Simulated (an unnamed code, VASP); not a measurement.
## One calculation of Hg, two programs

```xyz
1
Lattice="-1.9014 1.9014 1.9421 1.9014 -1.9014 1.9421 1.9014 1.9014 -1.9421" Properties=species:S:1:pos:R:3 pbc="T T T"
Hg    0.0000    0.0000    1.9421
```

Change from the starting cell: volume scaled by 1.04.

Alike in both runs: task single point; functional PBE; k mesh 10 × 10 × 10; occupations fermi-dirac, width 0.05 eV; no spin polarisation.

|  | VASP | unnamed code |
| --- | --- | --- |
| version | VASP 6.6.1 | unnamed code |
| potentials or method | VASP PAW PBE potentials, release 64 (Hg), cutoff 520 eV | all-electron LAPW, scalar-relativistic |

```tsv
	VASP	unnamed code	unnamed code less VASP
gap on the k mesh at the Fermi level (eV)	none	none	-
pressure (GPa)	0.9	0.7	-0.15
```

A gap of «none» marks a metal or a gap that the smearing closes. The unnamed code ran all-electron here, and VASP with PAW potentials.

Spin-orbit coupling is off throughout.

Cost of the runs:

|  | VASP | unnamed code |
| --- | --- | --- |
| wall time | not given | 13 s |
| run on | 1 core | 1 thread |
| processor | Intel Xeon 8259CL | Arm Neoverse V1 |
| launch command | `mpirun -np 1 vasp_std > vasp.out` | `dft run input.yaml --threads 1 --pin off --max-ram 2560MiB --backend cpu --events-out ev --progress --plain --runs-dir out` |

Each run was timed once on a host shared with other jobs, which can slow it. A run may also have computed things that aren't shown. The unnamed code was a development build.
